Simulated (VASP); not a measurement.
**Ge4N3: single point with PBE**

Ge4N3:

```
Ge N
1.0
     4.52947    0.00000    0.00000
     0.00000    4.52947    0.00000
     0.00000    0.00000    4.52947
Ge N
4 3
Direct
  0.72146 0.27854 0.27854
  0.27854 0.72146 0.27854
  0.27854 0.27854 0.72146
  0.72146 0.72146 0.72146
  0.00000 0.00000 0.50000
  0.50000 0.00000 0.00000
  0.00000 0.50000 0.00000
```

The cell was generated, and may not be a known phase.

```yaml
Program: VASP 6.6.1
Task: single point
Functional: PBE
Potentials_or_basis: VASP PAW PBE potentials, release 64 (Ge_d, N)
Cutoff: 600 eV
k_mesh: 4 × 4 × 4
Occupations: gaussian, width 0.1 eV
Spin: no spin polarisation
```

* Pressure: 0.1 GPa
* Largest force: 0.257 eV/Å
* Band gap on the k mesh: zero (an odd number of electrons rules out a gap without spin polarisation)

Forces on the atoms (eV/Å):
```
Ge   0.148 -0.148 -0.148
Ge  -0.148  0.148 -0.148
Ge  -0.148 -0.148  0.148
Ge   0.148  0.148  0.148
N    0.000  0.000  0.000
N    0.000  0.000  0.000
N    0.000  0.000  0.000
```

Levels at points of the mesh, in eV from the Fermi level:
```csv
k point,band 33,band 34,band 35,band 36,band 37,band 38,band 39,band 40
"(0.00, 0.00, 0.00)",-3.33,-0.60,-0.60,0.71,0.71,0.71,1.09,3.35
"(0.50, 0.00, 0.00)",-3.48,-3.29,-0.52,-0.52,2.77,2.82,2.86,3.53
"(0.50, 0.50, 0.00)",-2.74,-2.47,-0.43,-0.43,3.37,3.41,3.41,3.43
"(0.50, 0.50, 0.50)",-2.70,0.48,0.48,0.48,1.39,1.39,1.39,5.36
```

Wall time 54 s on 1 thread of Intel Xeon 8481C, on a shared host, peak memory 0.21 GiB.

Caveat: an odd number of electrons without spin polarisation forces a metal; a magnetic or distorted state may lie lower.
